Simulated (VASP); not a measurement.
Runs of VASP 6.6.1 on Ni. The structure is cubic, space group Fm-3m (No. 225). The conventional cell has a = 3.534 Å, b = 3.534 Å, c = 3.534 Å, α = 90.00°, β = 90.00°, γ = 90.00°. Within 3.3 Å of Ni (site symmetry m-3m) lie 12 Ni at 2.50 Å. 

```csv
spin,fixed moment (μB),pressure (GPa),moment (μB)
"collinear, ferromagnetic start",0.24,(b),0.24
"collinear, ferromagnetic start",1.19,3.4,1.19
"collinear, zero start",0.0,(a),0.00
"collinear, ferromagnetic start",0.95,0.2,0.95
"collinear, ferromagnetic start",-,-2.5,0.62
"collinear, ferromagnetic start",0.48,-2.7,0.48
```

Alike in all rows: task single point; level PBE; potentials or basis VASP PAW PBE potentials, release 64 (Ni); cell as given; k mesh 13 × 13 × 13; cutoff (eV) 600; smearing fermi-dirac 0.1 eV.

Q: Estimate the missing entries.

A: (a) -3.2; (b) -3.1.

Caveats: the total moment is fixed, so each spin has its own Fermi level and the state may be an excited one (at least some runs); the cell stands under tension (at least some runs); the cell stands under pressure (at least some runs); the total moment is fixed, so each spin has its own Fermi level (at least some runs).

Timing: 6 timed runs behind this (PBE single point) took 22 to 55 s of wall time each (median 28 s), on one MPI rank of various AMD EPYC and Intel Xeon processors. Launch command: `mpirun -np 1 vasp_std > vasp.out`. The hosts were shared, so the times are rough.
